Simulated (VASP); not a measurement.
Runs of VASP 6.6.1 on B. The structure is that of space group Im-3m (No. 229), or close to it. The cells are those of the table. This isn't the form of B at room conditions, which is rhombohedral.

```tsv
task	level	spin	cell	cutoff (eV)	smearing	gap on the mesh (eV)	pressure (GPa)
relaxation of cell and atoms	PBE	off	relaxed from a = 2.436 Å, angles 109.5°, 1 atom	500	fermi-dirac 0.08 eV	none	-0.3
single point	PBEsol	off	a = 1.998 Å, angles 109.5°, 1 atom	500	fermi-dirac 0.08 eV	none	-2.7
electric field gradients	PBE	off	a = 1.971 Å, angles 109.5°, 1 atom	420	fermi-dirac 0.08 eV	none	10.3
electric field gradients	PBE	non-collinear, zero start, SOC	a = 1.998 Å, angles 109.5°, 1 atom	420	gaussian 0.05 eV	-	-0.2
electric field gradients	PBE	off	a = 2.025 Å, angles 109.5°, 1 atom	420	fermi-dirac 0.08 eV	none	(a)
```

Alike in all rows: potentials or basis VASP PAW PBE potentials, release 64 (B); k mesh 18 × 18 × 18.

Q: Estimate the missing entries.

A: (a) -8.2.

Caveats: an odd number of electrons without spin polarisation forces a metal (at least some runs); a magnetic or distorted state may lie lower (at least some runs); the PAW data sets were made with another functional, which shifts forces and pressure a little (at least some runs); the cell stands under pressure (at least some runs); the cell stands under tension (at least some runs).

A gap of «none» marks levels without a gap at the run's occupations.

Time and hardware: 5 timed runs behind this needed 2.6 to 19 s of wall time each (median 7.6 s), on one MPI rank of Intel Xeon (Emerald Rapids) or Intel Xeon 8481C. Of these: PBEsol single point, 3.9 s; PBE cell relaxation, 19 s. Launch command of the longest: `mpirun -np 1 vasp_std > vasp.out`. Each time covers all that its run computed. The hosts were shared, so the times are rough.
